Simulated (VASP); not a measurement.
Set up this calculation in VASP 6.6.1, as the native input.

```yaml
Task: single point
Functional: PBE
Potentials_or_basis: VASP PAW PBE potentials, release 64 (Al, Sn_d)
Cutoff: 500 eV
k_mesh: 6 × 6 × 4
Occupations: gaussian, width 0.1 eV
Spin: no spin polarisation
Dipole_correction: no
Further_INCAR_settings: ALGO = Normal; EDIFF = 1e-06; NBANDS = 16
```

The structure of AlSn lies in POSCAR:

```
AlSn
1.0
    4.1981056157      0.0000000000      0.0000000000
   -2.0990528078      3.6356661109      0.0000000000
    0.0000000000      0.0000000000      3.3068470000
Al Sn
1 1
Direct
    0.0119101339      0.0000000000      0.0000000000
    0.3333333333      0.6666666667      0.5000000000
```

One way to write it, as run:

INCAR

```
PREC = Accurate ; ENCUT = 500
EDIFF = 1E-6 ; ISMEAR = 0
SIGMA = 0.1 ; LREAL = False
LASPH = True ; NELM = 120
ALGO = Normal ; ISIF = 2
LWAVE = False ; LCHARG = False
GGA = PE ; NBANDS = 16
GGA_COMPAT = False
```

KPOINTS

```
regular mesh
0
Gamma
  6 6 4
```

Potentials or basis: VASP PAW PBE potentials, release 64 (Al, Sn_d).

Run with:

```sh
$ cat potpaw_PBE.64/Al/POTCAR potpaw_PBE.64/Sn_d/POTCAR > POTCAR
$ mpirun -np 1 vasp_std > vasp.out
```

Results of the run:

* Pressure: 1.1 GPa
* Largest force: 0.150 eV/Å
* Band gap on the k mesh: zero (an odd number of electrons rules out a gap without spin polarisation)

Caveat: the k points lie up to 0.48 Å⁻¹ apart, too coarse for converged energies and pressures of a metal; spin-orbit coupling is left out, which moves the levels of the heavy elements.

Run time: 29 s on 1 thread of Intel(R) Xeon(R) Processor (Emerald Rapids), on a shared host, peak memory 0.19 GiB.
